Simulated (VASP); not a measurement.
# Si (P6_3/mmc) in VASP: a series of runs

Runs on Si. Level: PBE. Tasks: single point.

All numbers are computed with VASP 6.6.1; they aren't measurements. Logs are shortened: lines on timing, memory, paths and dates and some standing lists are left out, and cuts for length are marked.

## 1. The cell of the first run

Symmetry: P6_3/mmc, No. 194, hexagonal system. The conventional cell has a = 2.508 Å, b = 2.508 Å, c = 4.260 Å, α = 90.00°, β = 90.00°, γ = 120.00°. Si (site symmetry -6m2) has 12 Si at 2.51 to 2.58 Å within 3.3 Å.

This isn't the form of Si at room conditions, which is diamond.

## 2. Single point, PBE

The input, INCAR:

```
PREC     = Accurate       # precision mode
ENCUT    = 500            # plane-wave cutoff, eV
EDIFF    = 1E-6           # SCF threshold, eV
ISMEAR   = 0              # smearing method
SIGMA    = 0.1            # smearing width, eV
LREAL    = F              # projectors in reciprocal space
LASPH    = T              # aspherical terms in the spheres
NELM     = 120            # most SCF steps
ALGO     = Normal         # electronic algorithm
ISIF     = 2              # what is computed and relaxed
LWAVE    = F              # write WAVECAR
LCHARG   = F              # write CHGCAR
GGA      = PE             # functional
NBANDS   = 11             # bands
GGA_COMPAT= F
```

The input, KPOINTS:

```
Automatic mesh
0
Gamma
  13 13 7
```

The input, POSCAR:

```
Si
1.0
    2.5075087282      0.0000000000      0.0000000000
   -1.2537543641      2.1715661697      0.0000000000
    0.0000000000      0.0000000000      4.2598920784
Si
2
Direct
    0.3333333333      0.6666666667      0.2500000000
    0.6666666667      0.3333333333      0.7500000000
```

Potentials or basis: VASP PAW PBE potentials, release 64 (Si).

Command:

```console
cat potpaw_PBE.64/Si/POTCAR > POTCAR
mpirun -np 1 vasp_std > vasp.out
```

OUTCAR:

```text
PREC = Accurate
   ENCUT = 500
   EDIFF = 1E-6
   ISMEAR = 0
   LREAL = F
   LASPH = T
   NELM = 120
   ISIF = 2
   GGA = PE

 ion  position               nearest neighbor table
   1  0.333  0.667  0.250-   2 2.58   2 2.58   2 2.58   2 2.58   2 2.58   2 2.58
   2  0.667  0.333  0.750-   1 2.58   1 2.58   1 2.58   1 2.58   1 2.58   1 2.58

  LATTYP: Found a hexagonal cell.
 ALAT       =     2.5075087282
 C/A-ratio  =     1.6988543372

  Lattice vectors:

 A1 = (   2.5075087282,   0.0000000000,   0.0000000000)
 A2 = (  -1.2537543641,   2.1715661697,   0.0000000000)
 A3 = (   0.0000000000,   0.0000000000,   4.2598920784)

Analysis of symmetry for initial positions (statically):
=====================================================================
 Subroutine PRICEL returns:
 Original cell was already a primitive cell.

 Routine SETGRP: Setting up the symmetry group for a
 hexagonal supercell.

 Subroutine GETGRP returns: Found 24 space group operations
 (whereof 12 operations were pure point group operations)
 out of a pool of 24 trial point group operations.

The static configuration has the point symmetry D_3d.
 The point group associated with its full space group is D_6h.

Analysis of symmetry for dynamics (positions and initial velocities):
=====================================================================
 Subroutine PRICEL returns:
 Original cell was already a primitive cell.

 Routine SETGRP: Setting up the symmetry group for a
 hexagonal supercell.

 Subroutine GETGRP returns: Found 24 space group operations
 (whereof 12 operations were pure point group operations)
 out of a pool of 24 trial point group operations.

The dynamic configuration has the point symmetry D_3d.
 The point group associated with its full space group is D_6h.

 Subroutine INISYM returns: Found 24 space group operations
 (whereof 12 operations are pure point group operations),
 and found     1 'primitive' translations

----------------------------------------------------------------------------------------

                                     Primitive cell

  volume of cell :      23.1961

  direct lattice vectors                    reciprocal lattice vectors
     2.507508728  0.000000000  0.000000000     0.398802201  0.230248568  0.000000000
    -1.253754364  2.171566170  0.000000000     0.000000000  0.460497135  0.000000000
     0.000000000  0.000000000  4.259892078     0.000000000  0.000000000  0.234747731

[... 89 lines left out ...]
   ISIF   =      2    stress and relaxation
   ISYM   =      2    0-nonsym 1-usesym 2-fastsym
   POTIM  = 0.5000    time-step for ionic-motion
   TEBEG  =    0.0;   TEEND  =   0.0 temperature during run
   PSTRESS=    0.0 pullay stress
   NELECT =       8.0000    total number of electrons
   NUPDOWN=      -1.0000    fix difference up-down
   EMIN   =  10.00;   EMAX   =-10.00  energy-range for DOS
   EFERMI =   0.00;   METHOD = LEGACY
   ISMEAR =     0;   SIGMA  =   0.10  broadening in eV -4-tet -1-fermi 0-gaus
   EFERMI_NEDOS =   21; number of points for ismear=-14 and -15
   IALGO  =     38    algorithm
   IMIX   =      4    mixing-type and parameters
     AMIX     =   0.40;   BMIX     =  1.00
     AMIX_MAG =   1.60;   BMIX_MAG =  1.00
  volume/ion in A,a.u.               =      11.60        78.27
  Fermi-wavevector in a.u.,A,eV,Ry     =   1.148066  2.169530 17.933229  1.318055
  Thomas-Fermi vector in A             =   2.284743
   LORBIT       =      0    0 simple, 1 ext, 2 COOP (PROOUT), +10 PAW based schemes
   GGA     = PE    functional components
   LHFCALC =     F    Hartree Fock is set to
   AEXX    =    0.0000 exact exchange contribution
   IVDW    =     0    specifies the selected vdW correction
   LEPSILON=     F    determine dielectric tensor
   LRPA    =     F    only Hartree local field effects (RPA)
 non-spin polarized calculation
 Gauss-broadening in eV      SIGMA  =   0.10
  energy-cutoff  :      500.00
  volume of cell :       23.20
 maximum number of plane-waves:       604
   NGX =  9   NGY =  9   NGZ = 15

 number of electron       7.9999999 magnetization

 Free energy of the ion-electron system (eV)
  ---------------------------------------------------
  ext. energy  EPLUGINS =         0.00000000
  ---------------------------------------------------
  free energy    TOTEN  =        -9.40188887 eV

  energy without entropy =       -9.39844369  energy(sigma->0) =       -9.40016628

 E-fermi :  13.3571     XC(G=0): -12.1104

 val. band max:       13.2967605233   @ k =   0.4615  -0.0000   0.0000
 cond. band min:      13.3993528256   @ k =   0.3077   0.1538   0.2857
 fundamental gap:      0.1025923022
 Fermi energy:        13.3571069618

 k-point     1 :       0.0000    0.0000    0.0000
  band No.  band energies     occupation
      1      -3.3068      2.00000
      2       4.4124      2.00000
      3       4.6671      2.00000
      4      24.0995      0.00000
      5      24.0995      0.00000
      6      24.7892      0.00000
      7      24.7892      0.00000
      8      24.8986      0.00000
      9      26.2969      0.00000
     10      28.7709      0.00000
     11      29.8868      0.00000
[... 309 lines left out ...]
 k-point    24 :       0.1538   -0.0000    0.1429
  band No.  band energies     occupation
      1      -2.4157      2.00000
      2       3.1909      2.00000
      3       7.5655      2.00000
      4      17.8304      0.00000
      5      21.1399      0.00000
      6      22.3136      0.00000
      7      22.7292      0.00000
      8      24.3720      0.00000
      9      25.8455      0.00000
     10      26.7318      0.00000
     11      29.0462      0.00000

 [... further k-points ...]

------------------------ aborting loop because EDIFF is reached ----------------------------------------

  FORCE on cell =-STRESS in cart. coord.  units (eV):
  Direction    XX          YY          ZZ          XY          YZ          ZX
  --------------------------------------------------------------------------------------
  -------------------------------------------------------------------------------------
  Total        4.4909898      4.4909894      4.1396712      0.0000000     -0.0000000      0.0000000
  in kB      310.1976684    310.1976429    285.9317077      0.0000000     -0.0000000      0.0000000
  external PRESSURE =     302.1090063 kB  Pullay stress =       0.0000000 kB

 VOLUME and BASIS-vectors are now :
 -----------------------------------------------------------------------------
  energy-cutoff  :      500.00
  volume of cell :       23.20
      direct lattice vectors                 reciprocal lattice vectors
     2.507508728  0.000000000  0.000000000     0.398802201  0.230248568  0.000000000
    -1.253754364  2.171566170  0.000000000     0.000000000  0.460497135  0.000000000
     0.000000000  0.000000000  4.259892078     0.000000000  0.000000000  0.234747731

 POSITION                                       TOTAL-FORCE (eV/Angst)
 -----------------------------------------------------------------------------------
     -0.00000      1.44771      1.06497        -0.000000      0.000000      0.000000
      1.25375      0.72386      3.19492         0.000000     -0.000000      0.000000
 -----------------------------------------------------------------------------------
    total drift:                               -0.000000      0.000000     -0.000000

  FREE ENERGIE OF THE ION-ELECTRON SYSTEM (eV)
  ---------------------------------------------------
  free  energy   TOTEN  =        -9.4018888674 eV

  energy  without entropy=       -9.3984436912  energy(sigma->0) =       -9.40016628
```

stdout:

```text
POSCAR found type information on POSCAR Si
 POSCAR found :  1 types and       2 ions
 scaLAPACK will be used
 LDA part: xc-table for (Slater+PW92), standard interpolation
 POSCAR, INCAR and KPOINTS ok, starting setup
 FFT: planning ... GRIDC
 FFT: planning ... GRID_SOFT
 FFT: planning ... GRID
 WAVECAR not read
 entering main loop
```

It took 8.2 s on 1 thread of AMD EPYC 7R13 (Zen 3), shared host; peak memory 0.1 GiB.

What came out:

```yaml
Free_energy: -9.4019 eV
Pressure: 30.2 GPa
Band_gap_on_the_k_mesh: zero (bands 4 and 5 overlap by 13.85 eV)
```

Stress tensor (GPa, compression positive):
```
31.02  0.00  0.00
 0.00 31.02  0.00
 0.00  0.00 28.59
```

Levels at points of the mesh, in eV from the Fermi level:
| k point | band 2 | band 3 | band 4 | band 5 | band 6 | band 7 |
| --- | --- | --- | --- | --- | --- | --- |
| (0.00, 0.00, 0.00) | -8.94 | -8.69 | 10.74 | 10.74 | 11.43 | 11.43 |

Caveat: the cell stands under pressure.

## 3. Single point, PBE

This run uses another cell than the first one, of 12.03 Å³/atom.

The input, INCAR:

```
PREC = Accurate ; ENCUT = 500
EDIFF = 1E-6 ; ISMEAR = 0
SIGMA = 0.1 ; LREAL = False
LASPH = True ; NELM = 120
ALGO = Normal ; ISIF = 2
LWAVE = False ; LCHARG = True
GGA = PE ; LELF = True
LVHAR = True ; NBANDS = 11
GGA_COMPAT = False
```

KPOINTS is that of step 2.

The input, POSCAR:

```
Si
1.0
    2.5380911170      0.0000000000      0.0000000000
   -1.2690455585      2.1980512942      0.0000000000
    0.0000000000      0.0000000000      4.3118471022
Si
2
Direct
    0.3333333333      0.6666666667      0.2500000000
    0.6666666667      0.3333333333      0.7500000000
```

Potentials or basis: VASP PAW PBE potentials, release 64 (Si).

Command:

```console
cat potpaw_PBE.64/Si/POTCAR > POTCAR
mpirun -np 1 vasp_std > vasp.out
```

Wall time 10 s (1 thread of AMD EPYC 7R13 (Zen 3), shared host); peak memory 0.11 GiB.

The run converged. Its results:

```yaml
Free_energy: -9.5440 eV
Pressure: 23.0 GPa
Band_gap_on_the_k_mesh: zero (bands 4 and 5 overlap by 13.52 eV)
```

Stress tensor (GPa, compression positive):
```
23.90  0.00  0.00
 0.00 23.90  0.00
 0.00  0.00 21.08
```

Levels at points of the mesh, in eV from the Fermi level:
```tsv
k point	band 2	band 3	band 4	band 5	band 6	band 7
(0.00, 0.00, 0.00)	-8.82	-8.43	10.39	10.39	11.22	11.22
```

Caveat: the cell stands under pressure.

The gap in the log of VASP goes by the Fermi energy; the results here count the filled bands.